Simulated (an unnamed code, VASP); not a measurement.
**Two plane-wave programs on GeS**

```xyz
8
Lattice="10.7740 0.0000 0.0000 0.0000 3.6678 0.0000 0.0000 0.0000 4.4513" Properties=species:S:1:pos:R:3 pbc="T T T"
Ge    1.3551    0.9170    2.8259
Ge    9.4189    2.7509    1.6254
Ge    4.0319    2.7509    0.6003
Ge    6.7422    0.9170    3.8510
S     9.1267    0.9170    0.0125
S     1.6473    2.7509    4.4388
S     7.0343    2.7509    2.2381
S     3.7397    0.9170    2.2131
```

Alike in both runs: functional PBE; k mesh 4 × 8 × 6; occupations gaussian, width 0.02 eV; no spin polarisation.

The unnamed code relaxed the structure, and its values are those at the end. VASP's run is a single point on that final structure, the one shown.

|  | VASP | unnamed code |
| --- | --- | --- |
| version | VASP 6.6.1 | unnamed code |
| potentials or method | VASP PAW PBE potentials, release 64 (Ge_d, S) | scalar-relativistic, plane waves, PAW |
| plane-wave cutoff (eV) | 500 | 420 |
| valence electrons in the cell | 80 | 80 |

|  | VASP | unnamed code | unnamed code less VASP |
| --- | --- | --- | --- |
| gap on the k mesh at the Fermi level (eV) | 1.24 | 1.24 | +0.004 |
| least direct gap on the mesh (eV) | 1.24 | 1.24 | +0.004 |
| pressure (GPa) | -0.1 | 0.0 | +0.09 |

Run times:

|  | unnamed code | VASP |
| --- | --- | --- |
| wall time | 66 s | not given |
| run on | 1 thread | 1 core |
| processor | AMD EPYC 9R45 (Zen 5) | Intel Xeon Platinum 8488C (Sapphire Rapids) |
| launch command | `dft run input.yaml --threads 1 --pin off --max-ram 2560MiB --backend cpu --events-out ev --progress --plain --runs-dir out` | `mpirun -np 1 vasp_std > vasp.out` |

Each time is that of a single run on a shared host, so it is rough. The unnamed code's time covers its whole relaxation, of 9 steps. The unnamed code was a development build.
